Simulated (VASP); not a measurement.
**Ba5Si9O7 (an interface model): single point with LDA**

Ba5Si9O7 (an interface model):

```
O Si Ba
1.0
     3.81941    0.00000    0.00000
     0.00000    3.81941    0.00000
     0.00000    0.00000   26.70681
O Si Ba
7 9 5
Direct
  0.50000 0.00000 0.00000
  0.00000 0.50000 0.46027
  0.00000 0.00000 0.52579
  0.50000 0.50000 0.62796
  0.00000 0.00000 0.73013
  0.50000 0.50000 0.83230
  0.00000 0.00000 0.93447
  0.00000 0.00000 0.02788
  0.00000 0.50000 0.07845
  0.50000 0.50000 0.12901
  0.50000 0.00000 0.17957
  0.00000 0.00000 0.23013
  0.00000 0.50000 0.28070
  0.50000 0.50000 0.33126
  0.50000 0.00000 0.38182
  0.00000 0.00000 0.43238
  0.50000 0.50000 0.52579
  0.00000 0.00000 0.62796
  0.50000 0.50000 0.73013
  0.00000 0.00000 0.83230
  0.50000 0.50000 0.93447
```

```yaml
Program: VASP 6.6.1
Task: single point
Functional: LDA
Potentials_or_basis: VASP PAW LDA potentials, release 64 (O, Si, Ba_sv)
Cutoff: 520 eV
k_mesh: 5 × 5 × 1
Occupations: gaussian, width 0.05 eV
Spin: no spin polarisation
Dipole_correction: no
Further_INCAR_settings: ALGO = Normal; EDIFF = 1e-06; NBANDS = 80
```

```
Pressure               : -1.8 GPa
Largest force          : 3.068 eV/Å
Band gap on the k mesh : 0.58 eV
```

Forces on the atoms (eV/Å):
```
O    0.000  0.000  2.900
O    0.000  0.000 -2.900
O    0.000  0.000 -0.526
O    0.000  0.000  0.165
O    0.000  0.000  0.000
O    0.000  0.000 -0.165
O    0.000  0.000  0.526
Si   0.000  0.000 -3.068
Si   0.000  0.000 -0.361
Si   0.000  0.000 -0.150
Si   0.000  0.000 -0.003
Si   0.000  0.000  0.000
Si   0.000  0.000  0.003
Si   0.000  0.000  0.150
Si   0.000  0.000  0.361
Si   0.000  0.000  3.068
Ba   0.000  0.000 -0.234
Ba   0.000  0.000 -0.259
Ba   0.000  0.000  0.000
Ba   0.000  0.000  0.259
Ba   0.000  0.000  0.234
```

Stress tensor (GPa, compression positive):
```
-0.73  0.00  0.00
 0.00 -0.73  0.00
 0.00  0.00 -3.90
```

Levels at points of the mesh, in eV from the valence-band top:
```
           k point  band 61  band 62  band 63  band 64  band 65  band 66  band 67  band 68
(0.00, 0.00, 0.00)    -0.32    -0.32     0.00     0.00     0.58     0.74     1.01     1.31
```

It took 8.5 min on 1 thread of Intel(R) Xeon(R) 6975P-C (Granite Rapids), with other jobs on the host, peak memory 0.4 GiB.

Caveat: semilocal functionals underestimate gaps, and a narrow one can read as zero; spin-orbit coupling is left out, which moves the levels of the heavy elements.
